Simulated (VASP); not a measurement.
# Ge2Sb2Te5 (P-3m1) in VASP: notebook, part 2 of 2

VASP 6.6.1. Earlier steps stand in the parts before.

### Step 3. Single point, LDA

INCAR reads:

```
SYSTEM = Ge2Sb2Te5
  ALGO = Normal
  EDIFF = 1E-6
  ENCUT = 500
  GGA_COMPAT = .False.
  ISIF = 2
  ISMEAR = 0
  LASPH = .True.
  LCHARG = .False.
  LREAL = .False.
  LWAVE = .False.
  NBANDS = 44
  NELM = 120
  PREC = Accurate
  SIGMA = 0.05
```

KPOINTS reads:

```
k-points
0
Gamma
  10 10 2
  0 0 0
```

POSCAR reads:

```
Ge2Sb2Te5
1.0
    4.1349400957      0.0000000000      0.0000000000
   -2.0674700478      3.5809631660      0.0000000000
    0.0000000000      0.0000000000     17.3354223344
Ge Sb Te
2 2 5
Direct
    0.3333333333      0.6666666667      0.4514350620
    0.6666666667      0.3333333333      0.5485649380
    0.3333333333      0.6666666667      0.1149472102
    0.6666666667      0.3333333333      0.8850527898
    0.0000000000      0.0000000000      0.0000000000
    0.3333333333      0.6666666667      0.7836149678
    0.6666666667      0.3333333333      0.2163850322
    0.0000000000      0.0000000000      0.3691829141
    0.0000000000      0.0000000000      0.6308170859
```

Potentials or basis: VASP PAW LDA potentials, release 64 (Ge_d, Sb, Te).

On the command line:

```bash
cat potpaw_LDA.64/Ge_d/POTCAR potpaw_LDA.64/Sb/POTCAR potpaw_LDA.64/Te/POTCAR > POTCAR
mpirun -np 1 vasp_std > vasp.out
```

OUTCAR:

```text
SYSTEM = Ge2Sb2Te5
   EDIFF = 1E-6
   ENCUT = 500
   ISIF = 2
   ISMEAR = 0
   LASPH = .True.
   LREAL = .False.
   NELM = 120
   PREC = Accurate

 ion  position               nearest neighbor table
   1  0.333  0.667  0.451-   8 2.78   8 2.78   8 2.78
   2  0.667  0.333  0.549-   9 2.78   9 2.78   9 2.78
   3  0.333  0.667  0.115-   7 2.97   7 2.97   7 2.97   5 3.11   5 3.11   5 3.11
   4  0.667  0.333  0.885-   6 2.97   6 2.97   6 2.97   5 3.11   5 3.11   5 3.11
   5  0.000  0.000  0.000-   3 3.11   4 3.11   3 3.11   4 3.11   4 3.11   3 3.11
   6  0.333  0.667  0.784-   4 2.97   4 2.97   4 2.97   9 3.57   9 3.57   9 3.57
   7  0.667  0.333  0.216-   3 2.97   3 2.97   3 2.97   8 3.57   8 3.57   8 3.57
   8  0.000  0.000  0.369-   1 2.78   1 2.78   1 2.78   7 3.57   7 3.57   7 3.57
   9  0.000  0.000  0.631-   2 2.78   2 2.78   2 2.78   6 3.57   6 3.57   6 3.57

  LATTYP: Found a hexagonal cell.
 ALAT       =     4.1349400957
 C/A-ratio  =     4.1924240577

  Lattice vectors:

 A1 = (   4.1349400957,   0.0000000000,   0.0000000000)
 A2 = (  -2.0674700478,   3.5809631660,   0.0000000000)
 A3 = (   0.0000000000,   0.0000000000,  17.3354223344)

Analysis of symmetry for initial positions (statically):
=====================================================================
 Subroutine PRICEL returns:
 Original cell was already a primitive cell.

 Routine SETGRP: Setting up the symmetry group for a
 hexagonal supercell.

 Subroutine GETGRP returns: Found 12 space group operations
 (whereof 12 operations were pure point group operations)
 out of a pool of 24 trial point group operations.

The static configuration has the point symmetry D_3d.

Analysis of symmetry for dynamics (positions and initial velocities):
=====================================================================
 Subroutine PRICEL returns:
 Original cell was already a primitive cell.

 Routine SETGRP: Setting up the symmetry group for a
 hexagonal supercell.

 Subroutine GETGRP returns: Found 12 space group operations
 (whereof 12 operations were pure point group operations)
 out of a pool of 24 trial point group operations.

The dynamic configuration has the point symmetry D_3d.

 Subroutine INISYM returns: Found 12 space group operations
 (whereof 12 operations are pure point group operations),
 and found     1 'primitive' translations

----------------------------------------------------------------------------------------

                                     Primitive cell

  volume of cell :     256.6868

  direct lattice vectors                    reciprocal lattice vectors
     4.134940096  0.000000000  0.000000000     0.241841472  0.139627239  0.000000000
    -2.067470048  3.580963166  0.000000000     0.000000000  0.279254478  0.000000000
     0.000000000  0.000000000 17.335422334     0.000000000  0.000000000  0.057685355

  length of vectors
     4.134940096  4.134940096 17.335422334     0.279254478  0.279254478  0.057685355

  position of ions in fractional coordinates (direct lattice)
     0.333333333  0.666666667  0.451435062
     0.666666667  0.333333333  0.548564938
     0.333333333  0.666666667  0.114947210
     0.666666667  0.333333333  0.885052790
     0.000000000  0.000000000  0.000000000
[... 50 lines left out ...]
  0.500000  0.000000  0.000000      3.000000
[... 16 lines left out ...]
  0.300000  0.100000  0.500000     12.000000
  0.400000  0.100000  0.500000     12.000000
 [... further k-points ...]
   k-points           NKPTS =     28   k-points in BZ     NKDIM =     28   number of bands    NBANDS=     44
   number of dos      NEDOS =    301   number of ions     NIONS =      9
   total plane-waves  NPLWV = 113400
   dimension x,y,z NGX =    30 NGY =   30 NGZ =  126
   dimension x,y,z NGXF=    60 NGYF=   60 NGZF=  252
   ions per type =               2   2   5
   NGX,Y,Z   is equivalent  to a cutoff of  12.06, 12.06, 12.08 a.u.
   NGXF,Y,Z  is equivalent  to a cutoff of  24.12, 24.12, 24.17 a.u.
 SYSTEM =  Ge2Sb2Te5
   PREC   = accura    normal or accurate (medium, high low for compatibility)
   ISTART =      0    job   : 0-new  1-cont  2-samecut
   ICHARG =      2    charge: 1-file 2-atom 10-const
   ISPIN  =      1    spin polarized calculation?
   LNONCOLLINEAR =      F non collinear calculations
   LSORBIT =      F    spin-orbit coupling
   LASPH  =      T    aspherical Exc in radial PAW
   ENCUT  =  500.0 eV  36.75 Ry    6.06 a.u.   7.54  7.54 31.61*2*pi/ulx,y,z
   NELM   =    120;   NELMIN=  2; NELMDL= -5     # of ELM steps
   EDIFF  = 0.1E-05   stopping-criterion for ELM
   LREAL  =      F    real-space projection
   EDIFFG = 0.1E-04   stopping-criterion for IOM
   NSW    =      0    number of steps for IOM
   IBRION =     -1    ionic relax: 0-MD 1-quasi-New 2-CG
   NFREE  =      0    steps in history (QN), initial steepest desc. (CG)
   ISIF   =      2    stress and relaxation
   ISYM   =      2    0-nonsym 1-usesym 2-fastsym
   POTIM  = 0.5000    time-step for ionic-motion
   TEBEG  =    0.0;   TEEND  =   0.0 temperature during run
   PSTRESS=    0.0 pullay stress
   NELECT =      68.0000    total number of electrons
   NUPDOWN=      -1.0000    fix difference up-down
   EMIN   =  10.00;   EMAX   =-10.00  energy-range for DOS
   EFERMI =   0.00;   METHOD = LEGACY
   ISMEAR =     0;   SIGMA  =   0.05  broadening in eV -4-tet -1-fermi 0-gaus
   EFERMI_NEDOS =   21; number of points for ismear=-14 and -15
   IALGO  =     38    algorithm
   IMIX   =      4    mixing-type and parameters
     AMIX     =   0.40;   BMIX     =  1.00
     AMIX_MAG =   1.60;   BMIX_MAG =  1.00
  volume/ion in A,a.u.               =      28.52       192.47
  Fermi-wavevector in a.u.,A,eV,Ry     =   1.051421  1.986898 15.041051  1.105486
  Thomas-Fermi vector in A             =   2.186463
   LORBIT       =      0    0 simple, 1 ext, 2 COOP (PROOUT), +10 PAW based schemes
   GGA     = CA    functional components
   LHFCALC =     F    Hartree Fock is set to
   AEXX    =    0.0000 exact exchange contribution
   IVDW    =     0    specifies the selected vdW correction
   LEPSILON=     F    determine dielectric tensor
   LRPA    =     F    only Hartree local field effects (RPA)
 non-spin polarized calculation
 Gauss-broadening in eV      SIGMA  =   0.05
  energy-cutoff  :      500.00
  volume of cell :      256.69
 maximum number of plane-waves:      6557
   NGX = 15   NGY = 15   NGZ = 63

 number of electron      67.9999982 magnetization

 Free energy of the ion-electron system (eV)
  ---------------------------------------------------
  ext. energy  EPLUGINS =         0.00000000
  ---------------------------------------------------
  free energy    TOTEN  =       -39.76622383 eV

  energy without entropy =      -39.76524250  energy(sigma->0) =      -39.76573317

 E-fermi :   6.9223     XC(G=0):  -9.9131

 val. band max:        6.9191636829   @ k =   0.0000   0.0000   0.5000
 cond. band min:       6.9238974614   @ k =   0.0000   0.0000   0.0000
 fundamental gap:      0.0047337786
 Fermi energy:         6.9223231586

 k-point     1 :       0.0000    0.0000    0.0000
  band No.  band energies     occupation
      1     -18.2631      2.00000
      2     -18.2631      2.00000
      3     -18.2308      2.00000
      4     -18.2308      2.00000
      5     -18.2168      2.00000
      6     -18.1935      2.00000
[... 1117 lines left out ...]
     43      10.0229      0.00000
     44      10.5288      0.00000

 [... further k-points ...]

------------------------ aborting loop because EDIFF is reached ----------------------------------------

  FORCE on cell =-STRESS in cart. coord.  units (eV):
  Direction    XX          YY          ZZ          XY          YZ          ZX
  --------------------------------------------------------------------------------------
  -------------------------------------------------------------------------------------
  Total        0.0745204      0.0745204     -0.1613566      0.0000000     -0.0000000      0.0000000
  in kB        0.4651382      0.4651382     -1.0071490      0.0000000     -0.0000000      0.0000000
  external PRESSURE =      -0.0256242 kB  Pullay stress =       0.0000000 kB

 VOLUME and BASIS-vectors are now :
 -----------------------------------------------------------------------------
  energy-cutoff  :      500.00
  volume of cell :      256.69
      direct lattice vectors                 reciprocal lattice vectors
     4.134940096  0.000000000  0.000000000     0.241841472  0.139627239  0.000000000
    -2.067470048  3.580963166  0.000000000     0.000000000  0.279254478  0.000000000
     0.000000000  0.000000000 17.335422334     0.000000000  0.000000000  0.057685355

 POSITION                                       TOTAL-FORCE (eV/Angst)
 -----------------------------------------------------------------------------------
     -0.00000      2.38731      7.82582        -0.000000      0.000000      0.034844
      2.06747      1.19365      9.50960         0.000000     -0.000000     -0.034844
     -0.00000      2.38731      1.99266         0.000000      0.000000      0.078150
      2.06747      1.19365     15.34276         0.000000      0.000000     -0.078150
      0.00000      0.00000      0.00000         0.000000      0.000000      0.000000
     -0.00000      2.38731     13.58430         0.000000     -0.000000      0.080034
      2.06747      1.19365      3.75113        -0.000000      0.000000     -0.080034
      0.00000      0.00000      6.39994        -0.000000      0.000000     -0.026097
      0.00000      0.00000     10.93548         0.000000     -0.000000      0.026097
 -----------------------------------------------------------------------------------
    total drift:                                0.000000      0.000000      0.000000

  FREE ENERGIE OF THE ION-ELECTRON SYSTEM (eV)
  ---------------------------------------------------
  free  energy   TOTEN  =       -39.7662238321 eV

  energy  without entropy=      -39.7652425011  energy(sigma->0) =      -39.76573317
```

Run time: 5.8 min. Hardware: 1 thread of Oxide Virtual Turin-like, shared host; peak memory 0.39 GiB.

Results:

* Free energy: -39.7662 eV
* Pressure: 0.0 GPa
* Largest force: 0.080 eV/Å
* Band gap on the k mesh: 0.02 eV (least direct gap 0.25 eV)

Forces in eV/Å, atoms in the order of the input:
```
Ge   0.000  0.000  0.035
Ge   0.000  0.000 -0.035
Sb   0.000  0.000  0.078
Sb   0.000  0.000 -0.078
Te   0.000  0.000  0.000
Te   0.000  0.000  0.080
Te   0.000  0.000 -0.080
Te   0.000  0.000 -0.026
Te   0.000  0.000  0.026
```

Stress tensor (GPa, compression positive):
```
 0.05  0.00  0.00
 0.00  0.05  0.00
 0.00  0.00 -0.10
```

Levels at points of the mesh, in eV from the valence-band top:
```tsv
k point	band 32	band 33	band 34	band 35	band 36	band 37
(0.00, 0.00, 0.00)	-1.23	-0.23	0.00	0.25	0.25	0.41
(0.50, 0.00, 0.00)	-1.69	-1.60	-1.22	0.19	0.62	0.78
(0.00, 0.00, 0.50)	-1.25	-0.17	0.00	0.41	0.41	0.41
(0.50, 0.00, 0.50)	-2.29	-1.57	-0.74	0.02	0.63	1.05
```

Caveat: the smearing spreads over this small gap; spin-orbit coupling is left out, which moves the levels of the heavy elements.
